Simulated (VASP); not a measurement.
# HoMoN2: relaxation of cell and atoms with PBE

HoMoN2:

```
Ho Mo N
1.0
     4.24224    0.00000    0.00000
    -2.12112    3.67389    0.00000
     0.00000    0.00000    4.81088
Ho Mo N
1 1 2
Direct
  0.66667 0.33333 0.42881
  0.00000 0.00000 0.89140
  0.00000 0.00000 0.22744
  0.66667 0.33333 0.93842
```

The cell was generated, and may not be a known phase.

```yaml
Program: VASP 6.6.1
Task: relaxation of cell and atoms
Functional: PBE
Potentials_or_basis: VASP PAW PBE potentials, release 64 (Ho_3, Mo_sv, N), 4f in core
Cutoff: 600 eV
k_mesh: 4 × 4 × 3
Occupations: gaussian, width 0.15 eV
Spin: collinear spin
Starting_moments: "[0.0, 1.0, 0.0, 0.0] μB"
Dipole_correction: no
Further_INCAR_settings: ALGO = Normal; EDIFF = 1e-07; IBRION = 2; EDIFFG = -0.08; NSW = 36; ISIF = 3
```

```yaml
Relaxed_volume: 14.00 Å³/atom
Relaxed_cell: a = 3.747 Å, b = 3.747 Å, c = 4.604 Å, α = 90.00°, β = 90.00°, γ = 120.00°
Space_group_after_relaxing_to_0.1_Å: P-6m2 (No. 187)
Energy_gained_by_relaxing: 972.8 meV/atom
Ionic_steps: 15
Pressure_after_relaxing: 0.0 GPa
Largest_force_after_relaxing: 0.061 eV/Å
Net_moment: 0.00 μB per cell
Valence_electrons_inside_the_program's_atomic_spheres: Ho 9.51; Mo 12.22; N 3.71, 3.63
```

Forces on the atoms (eV/Å):
```
Ho   0.000  0.000 -0.032
Mo   0.000  0.000  0.012
N    0.000  0.000  0.061
N    0.000  0.000 -0.041
```

Stress tensor (GPa, compression positive):
```
 0.35  0.00  0.00
 0.00  0.35  0.00
 0.00  0.00 -0.78
```

The path:
```csv
step,energy change (eV),largest force (eV/Å),pressure (GPa),volume (Å³)
1,0.0000,8.4290,-8.04,74.98
2,-2.1302,3.7537,-19.12,64.67
3,-2.2219,3.6649,-16.10,63.44
4,-1.8756,2.2590,56.23,46.87
5,-3.0540,3.1310,5.86,55.11
6,-3.8110,1.5083,1.85,55.56
7,-3.8197,1.4959,2.03,55.60
8,-3.8206,1.4994,1.97,55.59
9,-3.8715,0.3498,-2.69,56.96
10,-3.8806,0.1773,-1.56,56.56
11,-3.8833,0.1736,1.41,55.65
12,-3.8847,0.1749,0.29,55.99
13,-3.8868,0.1462,0.17,55.99
14,-3.8895,0.0766,-0.08,56.01
15,-3.8911,0.0606,-0.03,55.99
```

Final structure:
```yaml
crystal:
  lattice:
    - [3.74734, 0.00000, 0.00000]
    - [-1.87367, 3.24529, 0.00000]
    - [0.00000, 0.00000, 4.60395]
  atoms:
    - { symbol: Ho, position: [0.66667, 0.33333, 0.37310] }
    - { symbol: Mo, position: [0.00000, 0.00000, 0.87297] }
    - { symbol: N, position: [0.00000, 0.00000, 0.36691] }
    - { symbol: N, position: [0.66667, 0.33333, 0.87308] }
```

Levels at points of the mesh, in eV from the Fermi level:
Spin up:
| k point | band 13 | band 14 | band 15 | band 16 | band 17 | band 18 | band 19 | band 20 | band 21 |
| --- | --- | --- | --- | --- | --- | --- | --- | --- | --- |
| (0.00, 0.00, 0.00) | -3.91 | -3.49 | -1.87 | -1.07 | -1.07 | 0.26 | 1.32 | 4.01 | 4.01 |
| (0.50, 0.00, 0.00) | -3.60 | -3.56 | -2.06 | -1.65 | -0.68 | 0.27 | 1.03 | 1.60 | 3.75 |
Spin down:
| k point | band 14 | band 15 | band 16 | band 17 | band 18 | band 19 | band 20 | band 21 |
| --- | --- | --- | --- | --- | --- | --- | --- | --- |
| (0.00, 0.00, 0.00) | -3.49 | -1.87 | -1.07 | -1.07 | 0.26 | 1.32 | 4.01 | 4.01 |
| (0.50, 0.00, 0.00) | -3.56 | -2.06 | -1.65 | -0.68 | 0.27 | 1.03 | 1.60 | 3.75 |

It took 16 min on 1 thread of AMD EPYC 7R43 64-Core Processor (Zen 3) (shared host), peak memory 0.27 GiB.

Caveat: the k points lie up to 0.48 Å⁻¹ apart in the final cell; the magnetic or orbital state may not be the lowest; the volume moved by over 15 % at a fixed basis, so the end points are rough; the moments typed at the start vanished in this run; spin-orbit coupling is left out, which moves the levels of the heavy elements; the 4f electrons are frozen in the core, so they carry no moment and show no levels; the relaxation stopped at a loose force limit of 0.08 eV/Å, so its end isn't a converged minimum. With open d or f shells a metallic result of PBE can be an artefact of self-interaction; +U or a hybrid may open a gap.
